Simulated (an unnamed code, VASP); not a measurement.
# Two plane-wave programs on GdN

```xyz
2
Lattice="0.0000 2.4923 2.4923 2.4923 0.0000 2.4923 2.4923 2.4923 0.0000" Properties=species:S:1:pos:R:3 pbc="T T T"
Gd    0.0000    0.0000    0.0000
N     2.4923    2.4923    2.4923
```

Alike in both runs: task single point; functional PBE; k mesh 12 × 12 × 12; occupations gaussian, width 0.05 eV; collinear spin.

```csv
,VASP,unnamed code
version,VASP 6.6.1,unnamed code
potentials or method,"VASP PAW PBE potentials, release 64 (Gd, N)","scalar-relativistic, plane waves, PAW"
plane-wave cutoff (eV),520,420
valence electrons in the cell,23,23
```

```tsv
	VASP	unnamed code	unnamed code less VASP
gap on the k mesh at the Fermi level (eV)	none	none	-
pressure (GPa)	0.0	0.0	-0.06
net moment per atom (μB)	3.50	3.50	0.000
size of the moment on the site where the two differ most (μB)	6.80	6.86	+0.061
```

Site moments also hang on the region over which each program counts them. A gap of «none» marks a metal or a gap that the smearing closes.

Spin-orbit coupling is off throughout.

Cost of the runs:

|  | VASP | unnamed code |
| --- | --- | --- |
| wall time | not given | 6.5 s |
| run on | 1 core | 1 thread |
| processor | Intel Xeon 6975P-C (Granite Rapids) | Intel Xeon Platinum 8488C (Sapphire Rapids) |
| launch command | `mpirun -np 1 vasp_std > vasp.out` | `dft run input.yaml --threads 1 --pin off --max-ram 2560MiB --backend cpu --events-out ev --progress --plain --runs-dir out` |

Each time is that of a single run on a shared host, so it is rough. A run may also have computed things that aren't shown. The unnamed code was a development build. These times show the scale of the cost.
